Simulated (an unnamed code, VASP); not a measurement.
# Two plane-wave programs on ScGeH

```
CELL_PARAMETERS angstrom
3.75557 0.00000 0.00000
-1.87778 3.25241 0.00000
0.00000 0.00000 7.09186
ATOMIC_POSITIONS crystal
Sc 0.00000 0.00000 0.50000
Sc 0.00000 0.00000 0.00000
Ge 0.66667 0.33333 0.25000
Ge 0.33333 0.66667 0.75000
H 0.33333 0.66667 0.25000
H 0.66667 0.33333 0.75000
```

Change from the starting cell: species swapped into the CeAsPd type (P6_3/mmc, No. 194).

Alike in both runs: functional PBE; k mesh 12 × 12 × 6; occupations gaussian, width 0.1 eV; no spin polarisation.

The unnamed code relaxed the structure, and its values are those at the end. VASP's run is a single point on that final structure, the one shown.

|  | VASP | unnamed code |
| --- | --- | --- |
| version | VASP 6.6.1 | unnamed code |
| potentials or method | VASP PAW PBE potentials, release 64 (Sc_sv, Ge_d, H) | scalar-relativistic, plane waves, PAW |
| plane-wave cutoff (eV) | 520 | 420 |
| valence electrons in the cell | 52 | 52 |

```tsv
	VASP	unnamed code	unnamed code less VASP
gap on the k mesh at the Fermi level (eV)	none	none	-
pressure (GPa)	0.1	0.0	-0.09
```

A gap of «none» marks a metal or a gap that the smearing closes.

How long it took:

- unnamed code: 54 s of wall time on 1 thread of an Arm Neoverse V1, started by `dft run input.yaml --threads 1 --pin off --max-ram 2048MiB --backend cpu --events-out ev --progress --plain --runs-dir out`.

Each time is that of a single run on a host shared with other jobs, which can slow it. The unnamed code's time covers its whole relaxation, of 4 steps. The unnamed code was a development build. These times show the scale of the cost.
